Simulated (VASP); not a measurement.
# B3N (R3m) in VASP: further runs

The runs below take B3N through single point, with PBE.

Program: VASP 6.6.1. These are calculated values, not measurements. Logs are shortened: lines on timing, memory, paths and dates and some standing lists are left out, and cuts for length are marked.

### 1 The cell of the first run

The structure is trigonal, space group R3m (No. 160). The conventional cell has a = 2.554 Å, b = 2.554 Å, c = 14.502 Å, α = 90.00°, β = 90.00°, γ = 120.00°. B (site symmetry 3m) has 1 N at 1.47 Å and 3 B at 1.81 Å within 2.0 Å. Within 2.3 Å of B (site symmetry 3m) lie 4 B at 1.72 to 1.81 Å. B (site symmetry 3m) has 3 N at 1.59 Å and 1 B at 1.72 Å within 2.1 Å. N (site symmetry 3m) has 4 B at 1.47 to 1.59 Å within 2.0 Å.

### 2 Single point, PBE

The input, INCAR:

```
  PREC = Accurate
  ENCUT = 600
  EDIFF = 1E-6
  ISMEAR = 0
  SIGMA = 0.2
  LREAL = False
  LASPH = True
  NELM = 120
  ALGO = Normal
  ISIF = 2
  LWAVE = False
  LCHARG = True
  GGA = PE
  LELF = True
  LVHAR = True
  NBANDS = 15
  GGA_COMPAT = False
```

The input, KPOINTS:

```
regular mesh
0
Gamma
  8 8 8
```

The input, POSCAR:

```
B3N
1.0
    1.2770892598      0.7373278297      4.8341111251
   -1.2770892598      0.7373278297      4.8341111251
    0.0000000000     -1.4746556540      4.8341111260
B N
3 1
Direct
   -0.0198565417     -0.0198565417     -0.0198565417
    0.3864017213      0.3864017213      0.3864017213
    0.5049492833      0.5049492833      0.5049492833
    0.8785055371      0.8785055371      0.8785055371
```

Potentials or basis: VASP PAW PBE potentials, release 64 (B, N).

Command:

```console
$ cat potpaw_PBE.64/B/POTCAR potpaw_PBE.64/N/POTCAR > POTCAR
$ mpirun -np 1 vasp_std > vasp.out
```

OUTCAR:

```text
PREC = Accurate
   ENCUT = 600
   EDIFF = 1E-6
   ISMEAR = 0
   LREAL = False
   LASPH = True
   NELM = 120
   ISIF = 2
   GGA = PE

 ion  position               nearest neighbor table
   1  0.980  0.980  0.980-   4 1.47   2 1.81   2 1.81   2 1.81
   2  0.386  0.386  0.386-   3 1.72   1 1.81   1 1.81   1 1.81
   3  0.505  0.505  0.505-   4 1.59   4 1.59   4 1.59   2 1.72
   4  0.879  0.879  0.879-   1 1.47   3 1.59   3 1.59   3 1.59

  LATTYP: Found a trigonal (rhomboedric) cell.
 ALAT       =     5.0540320216
 COS(alpha) =     0.8722983460

  Lattice vectors:

 A1 = (   1.2770892598,   0.7373278297,   4.8341111251)
 A2 = (  -1.2770892598,   0.7373278297,   4.8341111251)
 A3 = (   0.0000000000,  -1.4746556540,   4.8341111260)

Analysis of symmetry for initial positions (statically):
=====================================================================
 Subroutine PRICEL returns:
 Original cell was already a primitive cell.

 Routine SETGRP: Setting up the symmetry group for a
 trigonal (rhombohedral) supercell.

 Subroutine GETGRP returns: Found  6 space group operations
 (whereof  6 operations were pure point group operations)
 out of a pool of 12 trial point group operations.

The static configuration has the point symmetry C_3v.

Analysis of symmetry for dynamics (positions and initial velocities):
=====================================================================
 Subroutine PRICEL returns:
 Original cell was already a primitive cell.

 Routine SETGRP: Setting up the symmetry group for a
 trigonal (rhombohedral) supercell.

 Subroutine GETGRP returns: Found  6 space group operations
 (whereof  6 operations were pure point group operations)
 out of a pool of 12 trial point group operations.

The dynamic configuration has the point symmetry C_3v.

 Subroutine INISYM returns: Found  6 space group operations
 (whereof  6 operations are pure point group operations),
 and found     1 'primitive' translations

----------------------------------------------------------------------------------------

                                     Primitive cell

  volume of cell :      27.3118

  direct lattice vectors                    reciprocal lattice vectors
     1.277089260  0.737327830  4.834111125     0.391515312  0.226041471  0.068954421
    -1.277089260  0.737327830  4.834111125    -0.391515312  0.226041471  0.068954421
     0.000000000 -1.474655654  4.834111126     0.000000000 -0.452082942  0.068954421

  length of vectors
[... 99 lines left out ...]
   EMIN   =  10.00;   EMAX   =-10.00  energy-range for DOS
   EFERMI =   0.00;   METHOD = LEGACY
   ISMEAR =     0;   SIGMA  =   0.20  broadening in eV -4-tet -1-fermi 0-gaus
   EFERMI_NEDOS =   21; number of points for ismear=-14 and -15
   IALGO  =     38    algorithm
   IMIX   =      4    mixing-type and parameters
     AMIX     =   0.40;   BMIX     =  1.00
     AMIX_MAG =   1.60;   BMIX_MAG =  1.00
  volume/ion in A,a.u.               =       6.83        46.08
  Fermi-wavevector in a.u.,A,eV,Ry     =   1.310190  2.475900 23.355729  1.716598
  Thomas-Fermi vector in A             =   2.440737
   LORBIT       =      0    0 simple, 1 ext, 2 COOP (PROOUT), +10 PAW based schemes
   GGA     = PE    functional components
   LHFCALC =     F    Hartree Fock is set to
   AEXX    =    0.0000 exact exchange contribution
   IVDW    =     0    specifies the selected vdW correction
   LEPSILON=     F    determine dielectric tensor
   LRPA    =     F    only Hartree local field effects (RPA)
 non-spin polarized calculation
 Gauss-broadening in eV      SIGMA  =   0.20
  energy-cutoff  :      600.00
  volume of cell :       27.31
 maximum number of plane-waves:       925
   NGX = 21   NGY = 21   NGZ = 21

 number of electron      14.0000000 magnetization

 Free energy of the ion-electron system (eV)
  ---------------------------------------------------
  ext. energy  EPLUGINS =         0.00000000
  ---------------------------------------------------
  free energy    TOTEN  =       -29.16953971 eV

  energy without entropy =      -29.15702084  energy(sigma->0) =      -29.16328027

 E-fermi :   6.8053     XC(G=0): -12.1109

 val. band max:        6.7775201276   @ k =  -0.3750   0.2500   0.1250
 cond. band min:       6.9468284374   @ k =   0.2500   0.0000   0.0000
 fundamental gap:      0.1693083098
 Fermi energy:         6.8053363064

 k-point     1 :       0.0000    0.0000    0.0000
  band No.  band energies     occupation
      1     -13.0589      2.00000
      2      -5.6605      2.00000
      3      -4.0735      2.00000
      4       4.7563      2.00000
      5       4.7563      2.00000
      6       5.3968      2.00000
      7      12.4747      0.00000
      8      12.4747      0.00000
      9      12.8631      0.00000
     10      14.8604      0.00000
     11      14.8604      0.00000
     12      15.7258      0.00000
     13      17.8846      0.00000
     14      17.8846      0.00000
[... 401 lines left out ...]
      2      -4.9640      2.00000
      3      -1.7402      2.00000
      4       0.6283      2.00000
      5       3.3860      2.00000
      6       4.3650      2.00000
      7       7.0393      0.09805
      8       9.6370      0.00000
      9      12.3952      0.00000
     10      15.3593      0.00000
     11      17.3518      0.00000
     12      18.0336      0.00000
     13      18.5852      0.00000
     14      18.8055      0.00000
     15      20.8210      0.00000

 [... further k-points ...]

------------------------ aborting loop because EDIFF is reached ----------------------------------------

  FORCE on cell =-STRESS in cart. coord.  units (eV):
  Direction    XX          YY          ZZ          XY          YZ          ZX
  --------------------------------------------------------------------------------------
  -------------------------------------------------------------------------------------
  Total       -0.0647734     -0.0647734      0.0956640      0.0000000      0.0000000      0.0000000
  in kB       -3.7997740     -3.7997740      5.6118904      0.0000000      0.0000000      0.0000000
  external PRESSURE =      -0.6625525 kB  Pullay stress =       0.0000000 kB

 VOLUME and BASIS-vectors are now :
 -----------------------------------------------------------------------------
  energy-cutoff  :      600.00
  volume of cell :       27.31
      direct lattice vectors                 reciprocal lattice vectors
     1.277089260  0.737327830  4.834111125     0.391515312  0.226041471  0.068954421
    -1.277089260  0.737327830  4.834111125    -0.391515312  0.226041471  0.068954421
     0.000000000 -1.474655654  4.834111126     0.000000000 -0.452082942  0.068954421

 POSITION                                       TOTAL-FORCE (eV/Angst)
 -----------------------------------------------------------------------------------
      0.00000      0.00000     14.21437         0.000000      0.000000      0.048171
      0.00000      0.00000      5.60373         0.000000     -0.000000     -0.023561
      0.00000      0.00000      7.32294         0.000000      0.000000      0.001739
      0.00000      0.00000     12.74038         0.000000     -0.000000     -0.026349
 -----------------------------------------------------------------------------------
    total drift:                               -0.000000      0.000000      0.000198

  FREE ENERGIE OF THE ION-ELECTRON SYSTEM (eV)
  ---------------------------------------------------
  free  energy   TOTEN  =       -29.1695397063 eV

  energy  without entropy=      -29.1570208370  energy(sigma->0) =      -29.16328027
```

OSZICAR:

```text
N       E                     dE             d eps       ncg     rms          rms(c)
DAV:   1     0.296994433613E+02    0.29699E+02   -0.72375E+03  1950   0.959E+02
DAV:   2    -0.283202045591E+02   -0.58020E+02   -0.54028E+02  2626   0.209E+02
DAV:   3    -0.303786416176E+02   -0.20584E+01   -0.20467E+01  2587   0.359E+01
DAV:   4    -0.303850120105E+02   -0.63704E-02   -0.63696E-02  2244   0.217E+00
DAV:   5    -0.303850318916E+02   -0.19881E-04   -0.19881E-04  2545   0.115E-01    0.765E+00
DAV:   6    -0.293371715009E+02    0.10479E+01   -0.14691E+00  2566   0.108E+01    0.390E+00
DAV:   7    -0.291953988046E+02    0.14177E+00   -0.31432E-01  2300   0.423E+00    0.209E+00
DAV:   8    -0.291697118974E+02    0.25687E-01   -0.51776E-02  2482   0.164E+00    0.278E-01
DAV:   9    -0.291694232922E+02    0.28861E-03   -0.31648E-03  2517   0.647E-01    0.125E-01
DAV:  10    -0.291695279691E+02   -0.10468E-03   -0.47456E-04  2356   0.181E-01    0.382E-02
DAV:  11    -0.291695386769E+02   -0.10708E-04   -0.68236E-05  2496   0.745E-02    0.145E-02
DAV:  12    -0.291695393235E+02   -0.64656E-06   -0.10738E-05  2587   0.339E-02    0.607E-03
DAV:  13    -0.291695397063E+02   -0.38284E-06   -0.11915E-06  1227   0.979E-03
   1 F= -.29169540E+02 E0= -.29163280E+02  d E =-.125189E-01
```

stdout:

```text
POSCAR found type information on POSCAR B N
 POSCAR found :  2 types and       4 ions
 scaLAPACK will be used
 LDA part: xc-table for (Slater+PW92), standard interpolation
 POSCAR, INCAR and KPOINTS ok, starting setup
 FFT: planning ... GRIDC
 FFT: planning ... GRID_SOFT
 FFT: planning ... GRID
 WAVECAR not read
 entering main loop
```

It took 2 min on 1 thread of Intel Xeon (Emerald Rapids), shared host; peak memory 0.23 GiB.

Results:

* Free energy: -29.1695 eV
* Pressure: -0.1 GPa
* Largest force: 0.048 eV/Å
* Band gap on the k mesh: zero (bands 7 and 8 overlap by 7.98 eV)

Forces in eV/Å, atoms in the order of the input:
```
B    0.000  0.000  0.048
B    0.000  0.000 -0.024
B    0.000  0.000  0.002
N    0.000  0.000 -0.026
```

Stress tensor (GPa, compression positive):
```
-0.38  0.00  0.00
 0.00 -0.38  0.00
 0.00  0.00  0.56
```

Levels at points of the mesh, in eV from the Fermi level:
```csv
k point,band 4,band 5,band 6,band 7,band 8,band 9,band 10,band 11
"(0.00, 0.00, 0.00)",-2.05,-2.05,-1.41,5.67,5.67,6.06,8.06,8.06
"(0.50, 0.00, 0.00)",-6.84,-5.61,-4.47,-3.29,1.44,6.25,6.84,9.90
"(0.50, 0.50, 0.00)",-7.33,-5.23,-4.57,-1.51,2.10,3.01,7.44,8.43
"(0.50, 0.50, 0.50)",-4.89,-2.03,-2.03,5.02,5.02,8.06,9.57,9.57
```

### 3 Single point, PBE

The input, INCAR:

```
PREC = Accurate ; ENCUT = 600
EDIFF = 1E-6 ; ISMEAR = 0
SIGMA = 0.1 ; LREAL = F
LASPH = T ; NELM = 120
ALGO = Normal ; ISIF = 2
LWAVE = F ; LCHARG = T
GGA = PE ; LELF = T
LVHAR = T ; NBANDS = 15
GGA_COMPAT = F
```

The input, KPOINTS:

```
Automatic mesh
0
Gamma
  6 6 6
```

The input, POSCAR:

```
B3N
1.0
    1.2770892598      0.7373278279      4.8341111254
   -1.2770892598      0.7373278279      4.8341111254
    0.0000000000     -1.4746556558      4.8341111254
B N
3 1
Direct
    0.0198565417      0.0198565417      0.0198565417
    0.6135982787      0.6135982787      0.6135982787
    0.4950507167      0.4950507167      0.4950507167
    0.1214944629      0.1214944629      0.1214944629
```

Potentials or basis: VASP PAW PBE potentials, release 64 (B, N).

Command:

```console
$ cat potpaw_PBE.64/B/POTCAR potpaw_PBE.64/N/POTCAR > POTCAR
$ mpirun -np 1 vasp_std > vasp.out
```

It took 38 s on 1 thread of Intel Xeon (Emerald Rapids), shared host; peak memory 0.22 GiB.

Results (log left out):

* Free energy: -29.0144 eV
* Pressure: -0.1 GPa
* Largest force: 0.187 eV/Å
* Band gap on the k mesh: zero (bands 7 and 8 overlap by 7.79 eV)

Forces in eV/Å, atoms in the order of the input:
```
B    0.000  0.000 -0.187
B    0.000  0.000  0.173
B    0.000  0.000 -0.054
N    0.000  0.000  0.068
```

Stress tensor (GPa, compression positive):
```
 0.10  0.00  0.00
 0.00  0.10  0.00
 0.00  0.00 -0.37
```

Levels at points of the mesh, in eV from the Fermi level:
```csv
k point,band 4,band 5,band 6,band 7,band 8,band 9,band 10,band 11
"(0.00, 0.00, 0.00)",-1.68,-1.68,-1.03,6.07,6.07,6.44,8.43,8.43
"(0.50, 0.00, 0.00)",-6.44,-5.21,-4.10,-2.92,1.83,6.62,7.22,10.29
"(0.50, 0.50, 0.00)",-6.94,-4.84,-4.20,-1.14,2.49,3.39,7.81,8.81
"(0.50, 0.50, 0.50)",-4.52,-1.66,-1.66,5.41,5.41,8.44,9.94,9.94
```

Caveat: the k points lie up to 0.48 Å⁻¹ apart, too coarse for converged energies and pressures of a metal.

The gap in the log of VASP goes by the Fermi energy; the results here count the filled bands.